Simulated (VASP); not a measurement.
Here is a VASP 6.6.1 calculation.

Contents of POSCAR:

```
TiTe2
1.0
    1.8876707345      1.0898472067      6.8686281622
   -1.8876707345      1.0898472067      6.8686281622
    0.0000000000     -2.1796944134      6.8686281622
Ti Te
1 2
Direct
    0.0000000000      0.0000000000      0.0000000000
    0.2506047259      0.2506047259      0.2506047259
    0.7493952741      0.7493952741      0.7493952741
```

INCAR.step1

```
SYSTEM = TiTe2
ALGO = Normal
EDIFF = 1E-5
ENCUT = 450
GGA = PE
GGA_COMPAT = .False.
ISIF = 2
ISMEAR = -1
KPAR = 8
LASPH = .True.
LCHARG = .False.
LREAL = .False.
LWAVE = .True.
NBANDS = 19
NELM = 120
PREC = Accurate
SIGMA = 0.02
```

File INCAR.step2:

```
SYSTEM = TiTe2
AEXX = 0.75
ALGO = Normal
EDIFF = 1E-6
ENCUT = 450
GGA = PE
GGA_COMPAT = .False.
HFSCREEN = 0.1
ISIF = 2
ISMEAR = -1
ISTART = 1
KPAR = 8
LASPH = .True.
LCHARG = .False.
LHFCALC = .True.
LREAL = .False.
LWAVE = .False.
NBANDS = 19
NELM = 120
PREC = Accurate
PRECFOCK = Normal
SIGMA = 0.02
```

Contents of KPOINTS:

```
k-points
0
Gamma
  4 4 4
  0 0 0
```

Potentials or basis: VASP PAW PBE potentials, release 64 (Ti_sv, Te).

Run with:

```console
$ cat potpaw_PBE.64/Ti_sv/POTCAR potpaw_PBE.64/Te/POTCAR > POTCAR
$ cp INCAR.step1 INCAR
$ mpirun -np 8 vasp_std > vasp.out
$ cp INCAR.step2 INCAR
$ mpirun -np 8 vasp_std > vasp.out
```

Task: Estimate the band gap on the k mesh.

Result: 1.46 eV (least direct gap 2.45 eV).

Task: What does it give for the largest force?

Result: 0.983 eV/Å.

Stress tensor (GPa, compression positive):
```
-0.71  0.00  0.00
 0.00 -0.71  0.00
 0.00  0.00 -5.65
```

Caveat: the k points lie up to 0.49 Å⁻¹ apart; the PAW data sets were made with another functional, which shifts forces and pressure a little; spin-orbit coupling is left out, which moves the levels of the heavy elements. A k mesh can miss the band edges.

Time and hardware: the VASP run behind this (3 atoms in its input) took 81 min of wall time on 8 MPI ranks of AMD EPYC 7R43 (Zen 3). The host was shared, so the time is rough.
